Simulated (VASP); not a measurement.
# Ti (P6_3/mmc) in VASP: vibrations by perturbation theory with LDA

Aim: the vibrations by perturbation theory of Ti with LDA.

Everything below comes from runs of VASP 6.6.1. Logs are shortened: lines on timing, memory, paths and dates and some standing lists are left out, and cuts for length are marked.

## (1) The cell of the first run

Symmetry: P6_3/mmc, No. 194, hexagonal system. The conventional cell has a = 2.865 Å, b = 2.865 Å, c = 4.546 Å, α = 90.00°, β = 90.00°, γ = 120.00°. Within 3.7 Å of Ti (site symmetry -6m2) lie 12 Ti at 2.81 to 2.86 Å.

## (2) Vibrations by perturbation theory, LDA

The input, INCAR:

```
ALGO = Normal ; EDIFF = 1E-8
ENCUT = 520 ; GGA = CA
IBRION = 8 ; ISIF = 2
ISMEAR = -1 ; LASPH = True
LCHARG = False ; LREAL = False
LWAVE = False ; NBANDS = 19
NELM = 100 ; NSW = 1
PREC = Accurate ; SIGMA = 0.15
```

The input, KPOINTS:

```
k-points
0
Gamma
  15 15 8
```

The input, POSCAR:

```
Ti
1.0
    2.8647363023      0.0000000000      0.0000000000
   -1.4323681512      2.4809344130      0.0000000000
    0.0000000000      0.0000000000      4.5458635529
Ti
2
Direct
    0.3333333333      0.6666666667      0.2500000000
    0.6666666667      0.3333333333      0.7500000000
```

Potentials or basis: VASP PAW LDA potentials, release 64 (Ti_sv).

Started as:

```console
$ cat potpaw_LDA.64/Ti_sv/POTCAR > POTCAR
$ mpirun -np 1 vasp_std > vasp.out
```

OUTCAR:

```text
EDIFF = 1E-8
   ENCUT = 520
   GGA = CA
   IBRION = 8
   ISIF = 2
   ISMEAR = -1
   LASPH = True
   LREAL = False
   NELM = 100
   NSW = 1
   PREC = Accurate

 ion  position               nearest neighbor table
   1  0.333  0.667  0.250-   2 2.81   2 2.81   2 2.81   2 2.81   2 2.81   2 2.81
   2  0.667  0.333  0.750-   1 2.81   1 2.81   1 2.81   1 2.81   1 2.81   1 2.81

  LATTYP: Found a hexagonal cell.
 ALAT       =     2.8647363023
 C/A-ratio  =     1.5868349032

  Lattice vectors:

 A1 = (   2.8647363023,   0.0000000000,   0.0000000000)
 A2 = (  -1.4323681512,   2.4809344130,   0.0000000000)
 A3 = (   0.0000000000,   0.0000000000,   4.5458635529)

Analysis of symmetry for initial positions (statically):
=====================================================================
 Subroutine PRICEL returns:
 Original cell was already a primitive cell.

 Routine SETGRP: Setting up the symmetry group for a
 hexagonal supercell.

 Subroutine GETGRP returns: Found 24 space group operations
 (whereof 12 operations were pure point group operations)
 out of a pool of 24 trial point group operations.

The static configuration has the point symmetry D_3d.
 The point group associated with its full space group is D_6h.

Analysis of symmetry for dynamics (positions and initial velocities):
=====================================================================
 Subroutine PRICEL returns:
 Original cell was already a primitive cell.

 Routine SETGRP: Setting up the symmetry group for a
 hexagonal supercell.

 Subroutine GETGRP returns: Found 24 space group operations
 (whereof 12 operations were pure point group operations)
 out of a pool of 24 trial point group operations.

The dynamic configuration has the point symmetry D_3d.
 The point group associated with its full space group is D_6h.

 Subroutine INISYM returns: Found 24 space group operations
 (whereof 12 operations are pure point group operations),
 and found     1 'primitive' translations

----------------------------------------------------------------------------------------

                                     Primitive cell

  volume of cell :      32.3085

  direct lattice vectors                    reciprocal lattice vectors
     2.864736302  0.000000000  0.000000000     0.349072269  0.201536968  0.000000000
    -1.432368151  2.480934413  0.000000000     0.000000000  0.403073936  0.000000000
     0.000000000  0.000000000  4.545863553     0.000000000  0.000000000  0.219980206

  length of vectors
     2.864736302  2.864736302  4.545863553     0.403073936  0.403073936  0.219980206

  position of ions in fractional coordinates (direct lattice)
     0.333333333  0.666666667  0.250000000
     0.666666667  0.333333333  0.750000000

  ion indices of the primitive-cell ions
   primitive index   ion index
                 1           1
                 2           2

----------------------------------------------------------------------------------------

 KPOINTS: k-points

Automatic generation of k-mesh.
 Grid dimensions read from file:
 generate k-points for:   15   15    8

 Generating k-lattice:

  Cartesian coordinates                     Fractional coordinates (reciprocal lattice)
     0.023271485  0.013435798  0.000000000     0.066666667  0.000000000  0.000000000
     0.000000000  0.026871596  0.000000000     0.000000000  0.066666667  0.000000000
     0.000000000  0.000000000  0.027497526     0.000000000  0.000000000  0.125000000

[... 81 lines left out ...]
   GGA     = CA    functional components
   LHFCALC =     F    Hartree Fock is set to
   AEXX    =    0.0000 exact exchange contribution
   IVDW    =     0    specifies the selected vdW correction
   LEPSILON=     F    determine dielectric tensor
   LRPA    =     F    only Hartree local field effects (RPA)
 non-spin polarized calculation
  energy-cutoff  :      520.00
  volume of cell :       32.31
 maximum number of plane-waves:       893
 NGX is ok and might be reduce to    24

--------------------------------------- Ionic step        1  -------------------------------------------

 number of electron      24.0000004 magnetization

 Free energy of the ion-electron system (eV)
  ---------------------------------------------------
  ext. energy  EPLUGINS =         0.00000000
  ---------------------------------------------------
  free energy    TOTEN  =       -17.18309191 eV

  energy without entropy =      -17.00325941  energy(sigma->0) =      -17.09317566

 E-fermi :   8.8323     XC(G=0): -12.1344

 val. band max:        8.8119701768   @ k =   0.1333  -0.0000   0.1250
 cond. band min:       8.8434756438   @ k =   0.1333   0.0667   0.3750
 fundamental gap:      0.0315054670
 Fermi energy:         8.8323392248

 k-point     1 :       0.0000    0.0000    0.0000
  band No.  band energies     occupation
      1     -47.1559      2.00000
      2     -46.9637      2.00000
      3     -24.2136      2.00000
      4     -23.4073      2.00000
      5     -23.4073      2.00000
      6     -23.2935      2.00000
[... 505 lines left out ...]
      6     -23.7054      2.00000
[... 11 lines left out ...]
     18      12.5478      0.00000
     19      14.4066      0.00000

 [... further k-points ...]

------------------------ aborting loop because EDIFF is reached ----------------------------------------

  FORCE on cell =-STRESS in cart. coord.  units (eV):
  Direction    XX          YY          ZZ          XY          YZ          ZX
  --------------------------------------------------------------------------------------
  -------------------------------------------------------------------------------------
  Total       -0.0361490     -0.0361490     -0.0307466      0.0000000      0.0000000      0.0000000
  in kB       -1.7926302     -1.7926302     -1.5247255      0.0000000      0.0000000      0.0000000
  external PRESSURE =      -1.7033286 kB  Pullay stress =       0.0000000 kB

 VOLUME and BASIS-vectors are now :
 -----------------------------------------------------------------------------
  energy-cutoff  :      520.00
  volume of cell :       32.31
      direct lattice vectors                 reciprocal lattice vectors
     2.864736302  0.000000000  0.000000000     0.349072269  0.201536968  0.000000000
    -1.432368151  2.480934413  0.000000000     0.000000000  0.403073936  0.000000000
     0.000000000  0.000000000  4.545863553     0.000000000  0.000000000  0.219980206

 POSITION                                       TOTAL-FORCE (eV/Angst)
 -----------------------------------------------------------------------------------
     -0.00000      1.65396      1.13647         0.000000     -0.000000      0.000000
      1.43237      0.82698      3.40940        -0.000000      0.000000      0.000000
 -----------------------------------------------------------------------------------
    total drift:                                0.000000     -0.000000      0.000000

  FREE ENERGIE OF THE ION-ELECTRON SYSTEM (eV)
  ---------------------------------------------------
  free  energy   TOTEN  =       -17.1830919089 eV

  energy  without entropy=      -17.0032594128  energy(sigma->0) =      -17.09317566

[... ionic steps 2 to 3 ...]

--------------------------------------- Ionic step        4  -------------------------------------------

------------------------ aborting loop because EDIFF is reached ----------------------------------------

[... ionic steps 5 to 5 ...]

--------------------------------------- Ionic step        6  -------------------------------------------

 Free energy of the ion-electron system (eV)
  ---------------------------------------------------
  ---------------------------------------------------
  free energy    TOTEN  =        -0.62297647 eV

  energy without entropy =       -0.62297646

------------------------ aborting loop because EDIFF is reached ----------------------------------------

 INTERNAL STRAIN TENSOR  FOR ION    1  DIRECTION 3   (eV/Angst):
 -----------------------------------------------------------------------------
    -0.02702  0.00000  0.00000
     0.00000 -0.02702 -0.00000
    -0.00000  0.00000  0.05416

 INTERNAL STRAIN TENSOR FOR ION    2 for displacements in x,y,z  (eV/Angst):
          X           Y           Z          XY          YZ          ZX
  --------------------------------------------------------------------------------
  x    -0.00000     0.00000     0.00000     2.15297     0.00000     0.00000
  y     2.15297    -2.15297     0.00000     0.00000     0.00000     0.00000
  z    -0.00000     0.00000    -0.00000     0.00000    -0.00000    -0.00000

 SECOND DERIVATIVES (NOT SYMMETRIZED)
 ------------------------------------
               1X          1Y          1Z          2X          2Y          2Z
  1X    -0.820579    0.000000    0.000000    0.820579   -0.000000    0.000000
  1Y     0.000000   -0.820579    0.000000   -0.000000    0.820579    0.000000
  1Z     0.000000   -0.000000   -4.220420   -0.000000    0.000000    4.220420
  2X     0.820579   -0.000000    0.000000   -0.820579    0.000000    0.000000
  2Y    -0.000000    0.820579    0.000000    0.000000   -0.820579    0.000000
  2Z    -0.000000    0.000000    4.220420    0.000000   -0.000000   -4.220420

 Eigenvectors and eigenvalues of the dynamical matrix
 ----------------------------------------------------

   1 f  =    6.563969 THz    41.242631 2PiTHz  218.950424 cm-1    27.146381 meV
             X         Y         Z           dx          dy          dz
     -0.000000  1.653956  1.136466    -0.000000    0.000000    0.707107
      1.432368  0.826978  3.409398     0.000000    0.000000   -0.707107
[... 16 lines left out ...]
   5 f  =    0.000000 THz     0.000000 2PiTHz    0.000000 cm-1     0.000000 meV
             X         Y         Z           dx          dy          dz
     -0.000000  1.653956  1.136466    -0.000000    0.000000    0.707107
      1.432368  0.826978  3.409398     0.000000    0.000000    0.707107

   6 f/i=    0.000000 THz     0.000000 2PiTHz    0.000000 cm-1     0.000000 meV
             X         Y         Z           dx          dy          dz
     -0.000000  1.653956  1.136466     0.679773    0.194702   -0.000000
      1.432368  0.826978  3.409398     0.679773    0.194702    0.000000

--------------------------------------------------------------------------------------------------------

 ELASTIC MODULI CONTR FROM IONIC RELAXATION (kBar)
 Direction    XX          YY          ZZ          XY          YZ          ZX
 --------------------------------------------------------------------------------
 XX        -280.1236    280.1236     -0.0000      0.0000      0.0000      0.0000
 YY         280.1236   -280.1236      0.0000      0.0000     -0.0000     -0.0000
 ZZ          -0.0000      0.0000     -0.0000     -0.0000     -0.0000     -0.0000
 XY           0.0000      0.0000     -0.0000   -280.1236     -0.0000     -0.0000
 YZ           0.0000     -0.0000     -0.0000     -0.0000     -0.0000     -0.0000
 ZX           0.0000     -0.0000     -0.0000     -0.0000     -0.0000     -0.0000
 --------------------------------------------------------------------------------
```

Wall time 19 min (1 thread of Intel Xeon Platinum 8175M at 2.50GHz (Skylake/Cascade Lake), shared host); peak memory 0.68 GiB.

What came out:

| Quantity | Value |
| --- | --- |
| Highest phonon frequency at Γ | 219 cm⁻¹ |

Phonon frequencies in cm⁻¹ (negative: imaginary):
```csv
q point,frequencies
"(0.000, 0.000, 0.000)",0 0 0 97 97 219
```
